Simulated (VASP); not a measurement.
# TiTe2 (P-3m1) in VASP: notebook, part 2 of 2

VASP 6.6.1.

## Step 3: Single point, BLYP+D3(BJ) (25.42 Å³/atom)

Input file INCAR:

```
SYSTEM = TiTe2
  PREC = Accurate
  ENCUT = 500
  EDIFF = 1E-6
  ISMEAR = 0
  SIGMA = 0.05
  LREAL = .False.
  LASPH = .True.
  NELM = 120
  ALGO = Normal
  ISIF = 2
  LWAVE = .False.
  LCHARG = .True.
  GGA = B5
  ALDAX = 1.0
  AGGAX = 1.0
  AGGAC = 1.0
  ALDAC = 0.0
  IVDW = 12
  VDW_S6 = 1.0
  VDW_S8 = 2.6996
  VDW_A1 = 0.4298
  VDW_A2 = 4.2359
  LELF = .True.
  LVHAR = .True.
  NBANDS = 19
  GGA_COMPAT = .False.
```

Input file KPOINTS:

```
regular mesh
0
Gamma
  8 8 4
  0 0 0
```

Input file POSCAR:

```
TiTe2
1.0
    3.7456034609      0.0000000000      0.0000000000
   -1.8728017305      3.2437877496      0.0000000000
    0.0000000000      0.0000000000      6.2775698258
Ti Te
1 2
Direct
    0.0000000000      0.0000000000      0.0000000000
    0.3333333333      0.6666666667      0.2708262391
    0.6666666667      0.3333333333      0.7291737609
```

Potentials or basis: VASP PAW PBE potentials, release 64 (Ti_sv, Te).

Run with:

```console
cat potpaw_PBE.64/Ti_sv/POTCAR potpaw_PBE.64/Te/POTCAR > POTCAR
mpirun -np 1 vasp_std > vasp.out
```

OUTCAR:

```text
SYSTEM = TiTe2
   PREC = Accurate
   ENCUT = 500
   EDIFF = 1E-6
   ISMEAR = 0
   LREAL = .False.
   LASPH = .True.
   NELM = 120
   ISIF = 2
   GGA = B5
   IVDW = 12
 IVDW          = 12

 ion  position               nearest neighbor table
   1  0.000  0.000  0.000-   2 2.75   3 2.75   2 2.75   3 2.75   3 2.75   2 2.75
   2  0.333  0.667  0.271-   1 2.75   1 2.75   1 2.75   3 3.60   3 3.60   3 3.60
   3  0.667  0.333  0.729-   1 2.75   1 2.75   1 2.75   2 3.60   2 3.60   2 3.60

  LATTYP: Found a hexagonal cell.
 ALAT       =     3.7456034609
 C/A-ratio  =     1.6759835608

  Lattice vectors:

 A1 = (   3.7456034609,   0.0000000000,   0.0000000000)
 A2 = (  -1.8728017305,   3.2437877496,   0.0000000000)
 A3 = (   0.0000000000,   0.0000000000,   6.2775698258)

Analysis of symmetry for initial positions (statically):
=====================================================================
 Subroutine PRICEL returns:
 Original cell was already a primitive cell.

 Routine SETGRP: Setting up the symmetry group for a
 hexagonal supercell.

 Subroutine GETGRP returns: Found 12 space group operations
 (whereof 12 operations were pure point group operations)
 out of a pool of 24 trial point group operations.

The static configuration has the point symmetry D_3d.

Analysis of symmetry for dynamics (positions and initial velocities):
=====================================================================
 Subroutine PRICEL returns:
 Original cell was already a primitive cell.

 Routine SETGRP: Setting up the symmetry group for a
 hexagonal supercell.

 Subroutine GETGRP returns: Found 12 space group operations
 (whereof 12 operations were pure point group operations)
 out of a pool of 24 trial point group operations.

The dynamic configuration has the point symmetry D_3d.

 Subroutine INISYM returns: Found 12 space group operations
 (whereof 12 operations are pure point group operations),
 and found     1 'primitive' translations

[... 118 lines left out ...]
  Fermi-wavevector in a.u.,A,eV,Ry     =   1.113499  2.104209 16.869604  1.239881
  Thomas-Fermi vector in A             =   2.250085
   LORBIT       =      0    0 simple, 1 ext, 2 COOP (PROOUT), +10 PAW based schemes
   GGA     = B5    functional components
   LHFCALC =     F    Hartree Fock is set to
   AEXX    =    0.0000 exact exchange contribution
   IVDW    =    12    specifies the selected vdW correction
   LEPSILON=     F    determine dielectric tensor
   LRPA    =     F    only Hartree local field effects (RPA)
 non-spin polarized calculation
 Gauss-broadening in eV      SIGMA  =   0.05
  energy-cutoff  :      500.00
  volume of cell :       76.27
 maximum number of plane-waves:      1956
 NGX is ok and might be reduce to    28

 number of electron      23.9999996 magnetization

 Free energy of the ion-electron system (eV)
  ---------------------------------------------------
  ext. energy  EPLUGINS =         0.00000000
  ---------------------------------------------------
  free energy    TOTEN  =       -13.71349441 eV

  energy without entropy =      -13.71137768  energy(sigma->0) =      -13.71243605

 E-fermi :   7.8972     XC(G=0):  -9.4877

 val. band max:        7.8898591798   @ k =   0.5000   0.0000   0.2500
 cond. band min:       7.9412372828   @ k =   0.5000   0.0000   0.0000
 fundamental gap:      0.0513781030
 Fermi energy:         7.8971768141

 k-point     1 :       0.0000    0.0000    0.0000
  band No.  band energies     occupation
      1     -49.3049      2.00000
      2     -25.7286      2.00000
      3     -25.7286      2.00000
      4     -25.6961      2.00000
      5      -4.7471      2.00000
      6      -3.0016      2.00000
[... 505 lines left out ...]
      6      -2.5624      2.00000
[... 11 lines left out ...]
     18      13.4211      0.00000
     19      14.2921      0.00000

 [... further k-points ...]

------------------------ aborting loop because EDIFF is reached ----------------------------------------

 Edisp (eV)   -3.65236

 E8    (eV) :    -2.7623

  FORCE on cell =-STRESS in cart. coord.  units (eV):
  Direction    XX          YY          ZZ          XY          YZ          ZX
  --------------------------------------------------------------------------------------
  -------------------------------------------------------------------------------------
  Total       0.11241     0.11241     0.13439    -0.00000     0.00000     0.00000
  in kB       2.36129     2.36129     2.82311    -0.00000     0.00000     0.00000
  external pressure =        2.52 kB  Pullay stress =        0.00 kB

 VOLUME and BASIS-vectors are now :
 -----------------------------------------------------------------------------
  energy-cutoff  :      500.00
  volume of cell :       76.27
      direct lattice vectors                 reciprocal lattice vectors
     3.745603461  0.000000000  0.000000000     0.266979676  0.154140788  0.000000000
    -1.872801730  3.243787750  0.000000000     0.000000000  0.308281576  0.000000000
     0.000000000  0.000000000  6.277569826     0.000000000  0.000000000  0.159297312

 POSITION                                       TOTAL-FORCE (eV/Angst)
 -----------------------------------------------------------------------------------
      0.00000      0.00000      0.00000        -0.000000      0.000000      0.000000
     -0.00000      2.16253      1.70013         0.000000     -0.000000      0.041103
      1.87280      1.08126      4.57744        -0.000000      0.000000     -0.041103
 -----------------------------------------------------------------------------------
    total drift:                               -0.000000      0.000000      0.000000

  FREE ENERGIE OF THE ION-ELECTRON SYSTEM (eV)
  ---------------------------------------------------
  free  energy   TOTEN  =       -17.3658545479 eV

  energy  without entropy=      -17.3637378120  energy(sigma->0) =      -17.36479618
```

OSZICAR:

```text
N       E                     dE             d eps       ncg     rms          rms(c)
DAV:   1     0.183762169733E+03    0.18376E+03   -0.10613E+04  1330   0.115E+03
DAV:   2     0.532537195492E+00   -0.18323E+03   -0.17841E+03  1429   0.302E+02
DAV:   3    -0.150878884471E+02   -0.15620E+02   -0.15271E+02  1963   0.833E+01
DAV:   4    -0.156736453444E+02   -0.58576E+00   -0.58306E+00  1762   0.148E+01
DAV:   5    -0.156906771057E+02   -0.17032E-01   -0.17026E-01  1834   0.254E+00    0.120E+01
DAV:   6    -0.162819690590E+02   -0.59129E+00   -0.39830E+01  1469   0.369E+01    0.149E+01
DAV:   7    -0.139326170496E+02    0.23494E+01   -0.33274E+01  1616   0.326E+01    0.543E+00
DAV:   8    -0.137094252332E+02    0.22319E+00   -0.13396E+00  1594   0.777E+00    0.166E+00
DAV:   9    -0.137276187441E+02   -0.18194E-01   -0.22225E-01  1719   0.285E+00    0.137E+00
DAV:  10    -0.137160992811E+02    0.11519E-01   -0.20821E-01  1559   0.307E+00    0.673E-01
DAV:  11    -0.137135366425E+02    0.25626E-02   -0.22514E-02  1524   0.109E+00    0.255E-01
DAV:  12    -0.137136035828E+02   -0.66940E-04   -0.16571E-03  1584   0.288E-01    0.183E-01
DAV:  13    -0.137134956890E+02    0.10789E-03   -0.48365E-04  1554   0.161E-01    0.252E-02
DAV:  14    -0.137134981059E+02   -0.24169E-05   -0.13101E-05  1559   0.296E-02    0.285E-02
DAV:  15    -0.137134945089E+02    0.35970E-05   -0.13083E-05  1643   0.262E-02    0.458E-03
DAV:  16    -0.137134944143E+02    0.94586E-07   -0.12669E-06   878   0.559E-03
   1 F= -.17365855E+02 E0= -.17364796E+02  d E =-.211674E-02
```

stdout:

```text
POSCAR found type information on POSCAR TiTe
 POSCAR found :  2 types and       3 ions
 scaLAPACK will be used
 -----------------------------------------------------------------------------
|                                                                             |
|                                                                             |
|     You enforced a specific xc type in the INCAR file but a different       |
|     I HOPE YOU KNOW WHAT YOU ARE DOING!                                     |
|                                                                             |
 -----------------------------------------------------------------------------

 LDA part: xc-table for (Slater(with rela. corr.)+VWN5), standard interpolation
 POSCAR, INCAR and KPOINTS ok, starting setup
 FFT: planning ... GRIDC
 FFT: planning ... GRID_SOFT
 FFT: planning ... GRID
 WAVECAR not read
 entering main loop
```

Wall time 1.8 min (1 thread of Intel Xeon 8481C, shared host); peak memory 0.21 GiB.

Results:

- Free energy: -17.3659 eV
- Pressure: 0.3 GPa
- Largest force: 0.041 eV/Å
- Band gap on the k mesh: zero (bands 12 and 13 overlap by 0.65 eV)
- Dispersion energy per atom: -1.217 eV

Forces on the atoms (eV/Å):
```
Ti   0.000  0.000  0.000
Te   0.000  0.000  0.041
Te   0.000  0.000 -0.041
```

Caveat: the dispersion term is far too large for a dense solid, which distorts pressure and volume; the PAW data sets were made with another functional, which shifts forces and pressure a little; spin-orbit coupling is left out, which moves the levels of the heavy elements.

## Step 4: Single point, BLYP+D3(BJ) (25.39 Å³/atom)

Input file INCAR:

```
SYSTEM = TiTe2
PREC = Accurate
ENCUT = 500
EDIFF = 1E-6
ISMEAR = 0
SIGMA = 0.05
LREAL = .False.
LASPH = .True.
NELM = 120
ALGO = Normal
ISIF = 2
LWAVE = .False.
LCHARG = .False.
GGA = B5
ALDAX = 1.0
AGGAX = 1.0
AGGAC = 1.0
ALDAC = 0.0
IVDW = 12
VDW_S6 = 1.0
VDW_S8 = 2.6996
VDW_A1 = 0.4298
VDW_A2 = 4.2359
NBANDS = 19
GGA_COMPAT = .False.
```

Input file KPOINTS:

```
Automatic mesh
0
Gamma
  8 8 4
  0 0 0
```

Input file POSCAR:

```
TiTe2
1.0
    3.7442576574      0.0000000000      0.0000000000
   -1.8721288287      3.2426222496      0.0000000000
    0.0000000000      0.0000000000      6.2736865184
Ti Te
1 2
Direct
    0.0000000000      0.0000000000      0.0000000000
    0.3333333333      0.6666666667      0.2711609509
    0.6666666667      0.3333333333      0.7288390491
```

Run with:

```console
cat potpaw_PBE.64/Ti_sv/POTCAR potpaw_PBE.64/Te/POTCAR > POTCAR
mpirun -np 1 vasp_std > vasp.out
```

Run time: 56 s. Hardware: 1 thread of Intel Xeon 8481C, shared host; peak memory 0.22 GiB.

The run converged. Its results:

```yaml
Free_energy: -17.3658 eV
Pressure: 0.3 GPa
Largest_force: 0.029 eV/Å
Band_gap_on_the_k_mesh: zero (bands 12 and 13 overlap by 0.65 eV)
Dispersion_energy_per_atom: -1.219 eV
```

Forces on the atoms (eV/Å):
```
Ti   0.000  0.000  0.000
Te   0.000  0.000  0.029
Te   0.000  0.000 -0.029
```

Levels at points of the mesh, in eV from the Fermi level:
| k point | band 10 | band 11 | band 12 | band 13 | band 14 | band 15 |
| --- | --- | --- | --- | --- | --- | --- |
| (0.00, 0.00, 0.00) | 0.37 | 0.39 | 0.39 | 0.91 | 1.11 | 1.11 |
| (0.50, 0.00, 0.00) | -2.43 | -1.78 | -1.27 | 0.04 | 1.15 | 1.52 |
| (0.00, 0.00, 0.50) | -1.65 | 0.38 | 0.38 | 0.65 | 0.65 | 1.14 |
| (0.50, 0.00, 0.50) | -2.17 | -0.78 | -0.52 | -0.26 | 1.14 | 1.49 |

Caveat: the dispersion term is far too large for a dense solid, which distorts pressure and volume; the PAW data sets were made with another functional, which shifts forces and pressure a little; spin-orbit coupling is left out, which moves the levels of the heavy elements.

## Step 5: Overview

| task | cell | gap on the mesh (eV) | pressure (GPa) | largest force (eV/Å) |
| --- | --- | --- | --- | --- |
| relaxation of shape and atoms at fixed volume | relaxed from a = 3.738, b = 3.738, c = 6.294 Å, angles 90.0, 90.0, 120.0°, 3 atoms, atomic positions A | none | 0.2 | 0.01 |
| single point | a = 3.746, b = 3.746, c = 6.278 Å, angles 90.0, 90.0, 120.0°, 3 atoms, atomic positions B | none | 0.3 | 0.04 |
| single point | a = 3.744, b = 3.744, c = 6.274 Å, angles 90.0, 90.0, 120.0°, 3 atoms, atomic positions C | none | 0.3 | 0.03 |

Alike in all rows: level BLYP+D3(BJ); potentials or basis VASP PAW PBE potentials, release 64 (Ti_sv, Te); no spin polarisation; k mesh 8 × 8 × 4; cutoff (eV) 500; smearing gaussian 0.05 eV.

Caveats: the dispersion term is far too large for a dense solid, which distorts pressure and volume; the PAW data sets were made with another functional, which shifts forces and pressure a little; spin-orbit coupling is left out, which moves the levels of the heavy elements.

Absolute energies hang on the potentials; compare differences alone.

The gap in the log of VASP goes by the Fermi energy; the results here count the filled bands.